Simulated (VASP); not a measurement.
Input of a VASP 6.6.1 run:

INCAR

```
SYSTEM = La2AlF
  PREC = Accurate
  ENCUT = 600
  EDIFF = 1E-6
  ISMEAR = 0
  SIGMA = 0.1
  LREAL = .False.
  LASPH = .True.
  NELM = 60
  ALGO = Normal
  ISIF = 3
  LWAVE = .False.
  LCHARG = .False.
  GGA = PE
  IBRION = 2
  NSW = 90
  EDIFFG = -0.04
```

The input KPOINTS:

```
Automatic mesh
0
Gamma
  6 6 6
  0 0 0
```

File POSCAR:

```
La2AlF
1.0
   -2.3646148600      2.3646148600      4.0293941000
    2.3646148600     -2.3646148600      4.0293941000
    2.3646148600      2.3646148600     -4.0293941000
La Al F
2 1 1
Direct
    0.2308350900      0.2308350900      0.0000000000
    0.7691649100      0.7691649100      0.0000000000
    0.5000000000      0.5000000000      0.0000000000
    0.0000000000      0.0000000000      0.0000000000
```

Potentials or basis: VASP PAW PBE potentials, release 64 (La, Al, F).

Command:

```sh
$ cat potpaw_PBE.64/La/POTCAR potpaw_PBE.64/Al/POTCAR potpaw_PBE.64/F/POTCAR > POTCAR
$ mpirun -np 1 vasp_std > vasp.out
```

Problem. Predict the relaxed volume.

Solution. 28.53 Å³/atom.

Problem. What does it give for the band gap on the k mesh?

Solution. Zero (bands 16 and 17 overlap by 0.66 eV).

Problem. Predict the space group after relaxing (to 0.1 Å).

Solution. I4/mmm (No. 139).

Stress tensor (GPa, compression positive):
```
-0.04  0.00  0.00
 0.00 -0.04  0.00
 0.00  0.00  0.09
```

Caveat: the volume moved by over 15 % at a fixed basis, so the end points are rough; spin-orbit coupling is left out, which moves the levels of the heavy elements.

Run time: the PBE cell relaxation behind this (4 atoms in its input) needed 21 min of wall time on one MPI rank of Intel Xeon 6975P-C (Granite Rapids). The host was shared, so the time is rough.
